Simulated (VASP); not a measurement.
# ZnSe (zincblende type) (F-43m) in VASP: a series of runs

ZnSe (zincblende type) is run at these levels: PBE; tasks: single point, relaxation of cell and atoms.

Everything below comes from runs of VASP 6.6.1. Logs are shortened: lines on timing, memory, paths and dates and some standing lists are left out, and cuts for length are marked.

### 1 The cell of the first run

The structure is cubic, space group F-43m (No. 216). The conventional cell has a = 5.733 Å, b = 5.733 Å, c = 5.733 Å, α = 90.00°, β = 90.00°, γ = 90.00°. Within 3.3 Å of Zn (site symmetry -43m) lie 4 Se at 2.48 Å. Se (site symmetry -43m) has 4 Zn at 2.48 Å within 3.3 Å.

### 2 Single point, PBE

Input file INCAR:

```
SYSTEM = ZnSe
PREC     = Accurate       ! precision mode
ENCUT    = 520            ! plane-wave cutoff, eV
EDIFF    = 1E-6           ! SCF threshold, eV
ISMEAR   = -1             ! smearing method
SIGMA    = 0.02           ! smearing width, eV
LREAL    = .False.        ! projectors in reciprocal space
LASPH    = .True.         ! aspherical terms in the spheres
NELM     = 80             ! most SCF steps
ALGO     = Normal         ! electronic algorithm
ISIF     = 2              ! what is computed and relaxed
LWAVE    = .False.        ! write WAVECAR
LCHARG   = .False.        ! write CHGCAR
GGA      = PE             ! functional
NBANDS   = 16             ! bands
```

Input file KPOINTS:

```
Automatic mesh
0
Gamma
  10 10 10
  0 0 0
```

Input file POSCAR:

```
ZnSe
1.0
    0.0000000000      2.8663503076      2.8663503076
    2.8663503076      0.0000000000      2.8663503076
    2.8663503076      2.8663503076      0.0000000000
Zn Se
1 1
Direct
    0.0000000000      0.0000000000      0.0000000000
    0.2500000000      0.2500000000      0.2500000000
```

Potentials or basis: VASP PAW PBE potentials, release 64 (Zn, Se).

Run with:

```sh
> cat potpaw_PBE.64/Zn/POTCAR potpaw_PBE.64/Se/POTCAR > POTCAR
> mpirun -np 1 vasp_std > vasp.out
```

OUTCAR:

```text
SYSTEM = ZnSe
   PREC = Accurate
   ENCUT = 520
   EDIFF = 1E-6
   ISMEAR = -1
   LREAL = .False.
   LASPH = .True.
   NELM = 80
   ISIF = 2
   GGA = PE

 ion  position               nearest neighbor table
   1  0.000  0.000  0.000-   2 2.48   2 2.48   2 2.48   2 2.48
   2  0.250  0.250  0.250-   1 2.48   1 2.48   1 2.48   1 2.48

  LATTYP: Found a face centered cubic cell.
 ALAT       =     5.7327006152

  Lattice vectors:

 A1 = (   0.0000000000,   2.8663503076,   2.8663503076)
 A2 = (   2.8663503076,   0.0000000000,   2.8663503076)
 A3 = (   2.8663503076,   2.8663503076,   0.0000000000)

Analysis of symmetry for initial positions (statically):
=====================================================================
 Subroutine PRICEL returns:
 Original cell was already a primitive cell.

 Routine SETGRP: Setting up the symmetry group for a
 face centered cubic supercell.

 Subroutine GETGRP returns: Found 24 space group operations
 (whereof 24 operations were pure point group operations)
 out of a pool of 48 trial point group operations.

The static configuration has the point symmetry T_d .

Analysis of symmetry for dynamics (positions and initial velocities):
=====================================================================
 Subroutine PRICEL returns:
 Original cell was already a primitive cell.

 Routine SETGRP: Setting up the symmetry group for a
 face centered cubic supercell.

 Subroutine GETGRP returns: Found 24 space group operations
 (whereof 24 operations were pure point group operations)
 out of a pool of 48 trial point group operations.

The dynamic configuration has the point symmetry T_d .

 Subroutine INISYM returns: Found 24 space group operations
 (whereof 24 operations are pure point group operations),
 and found     1 'primitive' translations

----------------------------------------------------------------------------------------

                                     Primitive cell

  volume of cell :      47.0997

  direct lattice vectors                    reciprocal lattice vectors
     0.000000000  2.866350308  2.866350308    -0.174437855  0.174437855  0.174437855
     2.866350308  0.000000000  2.866350308     0.174437855 -0.174437855  0.174437855
     2.866350308  2.866350308  0.000000000     0.174437855  0.174437855 -0.174437855

  length of vectors
     4.053631480  4.053631480  4.053631480     0.302135228  0.302135228  0.302135228

  position of ions in fractional coordinates (direct lattice)
[... 72 lines left out ...]
   ICHARG =      2    charge: 1-file 2-atom 10-const
   ISPIN  =      1    spin polarized calculation?
   LNONCOLLINEAR =      F non collinear calculations
   LSORBIT =      F    spin-orbit coupling
   LASPH  =      T    aspherical Exc in radial PAW
   ENCUT  =  520.0 eV  38.22 Ry    6.18 a.u.   7.54  7.54  7.54*2*pi/ulx,y,z
   NELM   =     80;   NELMIN=  2; NELMDL= -5     # of ELM steps
   EDIFF  = 0.1E-05   stopping-criterion for ELM
   LREAL  =      F    real-space projection
   EDIFFG = 0.1E-04   stopping-criterion for IOM
   NSW    =      0    number of steps for IOM
   IBRION =     -1    ionic relax: 0-MD 1-quasi-New 2-CG
   NFREE  =      0    steps in history (QN), initial steepest desc. (CG)
   ISIF   =      2    stress and relaxation
   ISYM   =      2    0-nonsym 1-usesym 2-fastsym
   POTIM  = 0.5000    time-step for ionic-motion
   TEBEG  =    0.0;   TEEND  =   0.0 temperature during run
   PSTRESS=    0.0 pullay stress
   NELECT =      18.0000    total number of electrons
   NUPDOWN=      -1.0000    fix difference up-down
   EMIN   =  10.00;   EMAX   =-10.00  energy-range for DOS
   EFERMI =   0.00;   METHOD = LEGACY
   ISMEAR =    -1;   SIGMA  =   0.02  broadening in eV -4-tet -1-fermi 0-gaus
   EFERMI_NEDOS =   21; number of points for ismear=-14 and -15
   IALGO  =     38    algorithm
   IMIX   =      4    mixing-type and parameters
     AMIX     =   0.40;   BMIX     =  1.00
     AMIX_MAG =   1.60;   BMIX_MAG =  1.00
  volume/ion in A,a.u.               =      23.55       158.92
  Fermi-wavevector in a.u.,A,eV,Ry     =   1.188027  2.245046 19.203382  1.411409
  Thomas-Fermi vector in A             =   2.324166
   LORBIT       =      0    0 simple, 1 ext, 2 COOP (PROOUT), +10 PAW based schemes
   GGA     = PE    functional components
[... 5 lines left out ...]
 non-spin polarized calculation
  energy-cutoff  :      520.00
  volume of cell :       47.10
 maximum number of plane-waves:      1295
   NGX = 15   NGY = 15   NGZ = 15

 number of electron      18.0000017 magnetization

 Free energy of the ion-electron system (eV)
  ---------------------------------------------------
  ext. energy  EPLUGINS =         0.00000000
  ---------------------------------------------------
  free energy    TOTEN  =        -6.03309194 eV

  energy without entropy =       -6.03309194  energy(sigma->0) =       -6.03309194

 E-fermi :   1.7736     XC(G=0):  -9.1663

 val. band max:        1.3247987359   @ k =   0.0000   0.0000   0.0000
 cond. band min:       2.4788452980   @ k =   0.0000   0.0000   0.0000
 fundamental gap:      1.1540465622
 Fermi energy:         1.7735818148

 k-point     1 :       0.0000    0.0000    0.0000
  band No.  band energies     occupation
      1     -11.7206      2.00000
      2      -5.1019      2.00000
      3      -5.1019      2.00000
      4      -5.1019      2.00000
      5      -4.7625      2.00000
      6      -4.7625      2.00000
[... 433 lines left out ...]
      3      -4.9330      2.00000
      4      -4.9221      2.00000
      5      -4.7311      2.00000
      6      -4.7292      2.00000
[... 8 lines left out ...]
     15      14.5086      0.00000
     16      15.8116      0.00000

 [... further k-points ...]

------------------------ aborting loop because EDIFF is reached ----------------------------------------

  FORCE on cell =-STRESS in cart. coord.  units (eV):
  Direction    XX          YY          ZZ          XY          YZ          ZX
  --------------------------------------------------------------------------------------
  -------------------------------------------------------------------------------------
  Total        0.0631097      0.0631097      0.0631097      0.0000000      0.0000000     -0.0000000
  in kB        2.1467884      2.1467884      2.1467884      0.0000000      0.0000000     -0.0000000
  external PRESSURE =       2.1467884 kB  Pullay stress =       0.0000000 kB

 VOLUME and BASIS-vectors are now :
 -----------------------------------------------------------------------------
  energy-cutoff  :      520.00
  volume of cell :       47.10
      direct lattice vectors                 reciprocal lattice vectors
     0.000000000  2.866350308  2.866350308    -0.174437855  0.174437855  0.174437855
     2.866350308  0.000000000  2.866350308     0.174437855 -0.174437855  0.174437855
     2.866350308  2.866350308  0.000000000     0.174437855  0.174437855 -0.174437855

 POSITION                                       TOTAL-FORCE (eV/Angst)
 -----------------------------------------------------------------------------------
      0.00000      0.00000      0.00000         0.000000      0.000000      0.000000
      1.43318      1.43318      1.43318        -0.000000     -0.000000     -0.000000
 -----------------------------------------------------------------------------------
    total drift:                               -0.000001     -0.000001     -0.000001

  FREE ENERGIE OF THE ION-ELECTRON SYSTEM (eV)
  ---------------------------------------------------
  free  energy   TOTEN  =        -6.0330919360 eV

  energy  without entropy=       -6.0330919360  energy(sigma->0) =       -6.03309194
```

OSZICAR:

```text
N       E                     dE             d eps       ncg     rms          rms(c)
DAV:   1     0.861419458491E+02    0.86142E+02   -0.87122E+03  1504   0.127E+03
DAV:   2    -0.791210822599E+00   -0.86933E+02   -0.81205E+02  1672   0.249E+02
DAV:   3    -0.627732978448E+01   -0.54861E+01   -0.54637E+01  1816   0.606E+01
DAV:   4    -0.632233332920E+01   -0.45004E-01   -0.44999E-01  1824   0.595E+00
DAV:   5    -0.632255186065E+01   -0.21853E-03   -0.21853E-03  1936   0.372E-01    0.447E+00
DAV:   6    -0.605109737639E+01    0.27145E+00   -0.53254E-01  2192   0.232E+01    0.343E+00
DAV:   7    -0.603288639721E+01    0.18211E-01   -0.14850E-01  1712   0.341E+00    0.147E+00
DAV:   8    -0.603272818708E+01    0.15821E-03   -0.42283E-03  1992   0.614E-01    0.434E-01
DAV:   9    -0.603298732145E+01   -0.25913E-03   -0.10500E-03  1784   0.244E-01    0.673E-02
DAV:  10    -0.603308930731E+01   -0.10199E-03   -0.15595E-04  1912   0.946E-02    0.173E-02
DAV:  11    -0.603309060729E+01   -0.13000E-05   -0.28783E-05  1792   0.450E-02    0.486E-03
DAV:  12    -0.603309184204E+01   -0.12347E-05   -0.38614E-06  1944   0.129E-02    0.315E-03
DAV:  13    -0.603309193599E+01   -0.93948E-07   -0.58011E-07  1408   0.582E-03
   1 F= -.60330919E+01 E0= -.60330919E+01  d E =-.541698E-12
```

stdout:

```text
POSCAR found type information on POSCAR ZnSe
 POSCAR found :  2 types and       2 ions
 scaLAPACK will be used
 LDA part: xc-table for (Slater+PW92), standard interpolation
 POSCAR, INCAR and KPOINTS ok, starting setup
 FFT: planning ... GRIDC
 FFT: planning ... GRID_SOFT
 FFT: planning ... GRID
 WAVECAR not read
 entering main loop
```

Wall time 60 s (1 thread of Intel Xeon Platinum 8259CL at 2.50GHz (Skylake/Cascade Lake), shared host); peak memory 0.19 GiB.

What came out:

* Free energy: -6.0331 eV
* Pressure: 0.2 GPa
* Band gap on the k mesh: 1.15 eV

Levels at points of the mesh, in eV from the valence-band top:
| k point | band 5 | band 6 | band 7 | band 8 | band 9 | band 10 | band 11 | band 12 | band 13 | band 14 |
| --- | --- | --- | --- | --- | --- | --- | --- | --- | --- | --- |
| (0.00, 0.00, 0.00) | -6.09 | -6.09 | 0.00 | 0.00 | 0.00 | 1.15 | 5.81 | 5.81 | 5.81 | 9.80 |
| (0.50, 0.00, 0.00) | -6.07 | -5.94 | -5.01 | -0.82 | -0.82 | 2.48 | 6.39 | 6.39 | 8.48 | 10.81 |
| (0.50, 0.50, 0.00) | -6.04 | -5.92 | -4.61 | -2.07 | -2.07 | 3.06 | 3.46 | 10.49 | 11.01 | 11.01 |

[end of part 1 of 2]
